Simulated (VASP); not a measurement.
## Cd: single point with PBEsol

The system is Cd.

```
Cd
1.0
     2.93861    0.00000    0.00000
    -1.46931    2.54491    0.00000
     0.00000    0.00000    5.54173
Cd
2
Direct
  0.33333 0.66667 0.25000
  0.66667 0.33333 0.75000
```

- Program: VASP 6.6.1
- Task: single point
- Functional: PBEsol
- Potentials or basis: VASP PAW PBE potentials, release 64 (Cd)
- Cutoff: 520 eV
- k mesh: 14 × 14 × 7
- Occupations: fermi-dirac, width 0.05 eV
- Spin: no spin polarisation

```
Pressure               : 1.4 GPa
Band gap on the k mesh : zero (bands 12 and 13 overlap by 4.34 eV)
```

Stress tensor (GPa, compression positive):
```
1.98 0.00 0.00
0.00 1.98 0.00
0.00 0.00 0.33
```

Levels at points of the mesh, in eV from the Fermi level:
| k point | band 8 | band 9 | band 10 | band 11 | band 12 | band 13 | band 14 | band 15 | band 16 | band 17 |
| --- | --- | --- | --- | --- | --- | --- | --- | --- | --- | --- |
| (0.00, 0.00, 0.00) | -8.73 | -8.73 | -8.45 | -8.45 | -3.27 | -3.01 | 10.78 | 14.62 | 15.28 | 15.30 |
| (0.50, 0.00, 0.00) | -8.49 | -8.17 | -8.14 | -2.48 | -1.87 | 2.04 | 3.04 | 3.39 | 5.36 | 8.55 |

It took 36 s on 1 thread of Intel(R) Xeon(R) 6975P-C (Granite Rapids), on a shared host, peak memory 0.19 GiB.

Caveat: the PAW data sets were made with another functional, which shifts forces and pressure a little.
